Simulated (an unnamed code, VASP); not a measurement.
## ZnS: VASP beside the unnamed code

```
CELL_PARAMETERS angstrom
3.81100 0.00000 0.00000
-1.90550 3.30042 0.00000
0.00000 0.00000 6.23400
ATOMIC_POSITIONS crystal
Zn 0.33333 0.66667 0.00000
Zn 0.66667 0.33333 0.50000
S 0.33333 0.66667 0.38500
S 0.66667 0.33333 0.88500
```

Alike in both runs: task single point; functional PBE-based global hybrid with a share of 0.05 of exact exchange; k mesh 4 × 4 × 2; no spin polarisation.

|  | VASP | unnamed code |
| --- | --- | --- |
| version | VASP 6.6.1 | unnamed code |
| potentials or method | VASP PAW PBE potentials, release 64 (Zn, S), cutoff 400 eV | plane waves, PAW |
| occupations | gaussian, width 0.01 eV | fixed |
| valence electrons in the cell | 36 | 36 |

VASP gave:

* gap on the k mesh at the Fermi level (eV): 2.63

Problem. Estimate the unnamed code's values.

Solution. gap on the k mesh at the Fermi level (eV): 2.62.

VASP's potentials were made for PBE, not for PBE-based global hybrid.

The k mesh is coarse, so the values compare programs but aren't converged.

Cost of the runs:

- unnamed code: 5.1 s of wall time on 1 thread of an AMD EPYC 9R45 (Zen 5).

Each time is that of a single run on a shared host, so it is rough. A time includes anything else that the run computed. The unnamed code was a development build. These times show the scale of the cost.
